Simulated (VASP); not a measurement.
ScGa3N2:

```
Sc Ga N
1.0
     4.05755    0.00000    0.00000
     0.00000    4.05755    0.00000
     0.00000    0.00000    7.11139
Sc Ga N
1 3 2
Direct
  0.50000 0.50000 0.69113
  0.00000 0.50000 0.19819
  0.50000 0.00000 0.19819
  0.00000 0.00000 0.89906
  0.00000 0.50000 0.52341
  0.50000 0.00000 0.52341
```

The cell was generated, and may not be a known phase.

| Quantity | Value |
| --- | --- |
| Program | VASP 6.6.1 |
| Task | relaxation of cell and atoms |
| Functional | PBE |
| Potentials or basis | VASP PAW PBE potentials, release 64 (Sc_sv, Ga_d, N) |
| Cutoff | 600 eV |
| k mesh | 4 × 4 × 4 |
| Occupations | gaussian, width 0.1 eV |
| Spin | no spin polarisation |

At the start: pressure -14.2 GPa; volume 19.51 Å³/atom.

Problem. Where does the relaxation end?

Solution. Over 67 steps the energy falls by 850.6 meV/atom and the volume is 14.57 Å³/atom (-25.3 %); space group P4mm (No. 99, to 0.1 Å) before and after.

Step by step:
```
step  energy change (eV)  largest force (eV/Å)  pressure (GPa)  volume (Å³)
   1              0.0000                4.0446          -14.25       117.08
   3             -2.2508                0.7563            2.82        91.25
   5             -2.4042                0.7334            2.71        93.36
   7             -2.4955                0.5783           -1.98        99.44
   9             -2.6688                0.8023           -0.16        99.07
  11             -2.6572                3.8941            0.13        95.95
  13             -3.0564                2.0257            0.43        97.97
  15             -3.1955                2.2939           -1.46        97.90
  17             -3.4902                2.0148           -2.84        96.79
  19             -4.1616                0.7926           -5.20        91.65
  21             -4.3023                0.3650            0.71        85.77
  23             -4.3223                0.2518            0.68        85.88
  25             -4.3426                0.1448           -0.25        86.88
  27             -4.3420                0.1949           -3.53        89.07
  29             -4.3496                0.1792           -1.95        87.95
  31             -4.3539                0.1929           -2.11        88.01
  33             -4.3715                0.2228           -2.68        88.25
  35             -4.4040                0.5414           -3.83        89.24
  37             -4.4073                0.4338           -3.80        89.04
  39             -4.4200                0.4981           -3.66        89.02
  41             -4.3839                1.0165           -2.07        88.89
  43             -4.4560                0.6391           -3.03        88.84
  45             -4.4579                1.2953            0.12        87.73
  47             -4.5520                0.8544           -1.54        88.12
  49             -4.8839                0.6849            0.26        86.58
  51             -4.9984                0.6129            3.35        84.93
  53             -5.0744                0.5649           -1.46        88.52
  55             -5.0840                0.4043           -0.63        87.97
  57             -5.0943                0.1459            0.24        87.63
  59             -5.0978                0.1100           -0.10        87.92
  61             -5.1007                0.1235            0.88        86.87
  63             -5.1018                0.0890            0.48        87.22
  65             -5.1019                0.1000           -0.51        87.63
  67             -5.1034                0.0351           -0.03        87.41
```

Final structure:
```
Sc Ga N
1.0
     4.07754    0.00000    0.00000
     0.00000    4.07754    0.00000
     0.00000    0.00000    5.25731
Sc Ga N
1 3 2
Direct
  0.50000 0.50000 0.57159
  0.00000 0.50000 0.13112
  0.50000 0.00000 0.13112
  0.00000 0.00000 0.72572
  0.00000 0.50000 0.73692
  0.50000 0.00000 0.73692
```

Caveat: the k points lie up to 0.39 Å⁻¹ apart in the final cell, too coarse for converged energies and pressures of a metal; the volume moved by over 15 % at a fixed basis, so the end points are rough.

Cost: the PBE cell relaxation behind this (6 atoms in its input) needed 38 min on one MPI rank of Intel Xeon 6975P-C (Granite Rapids). Command: `mpirun -np 1 vasp_std > vasp.out`. The host was shared with other jobs.
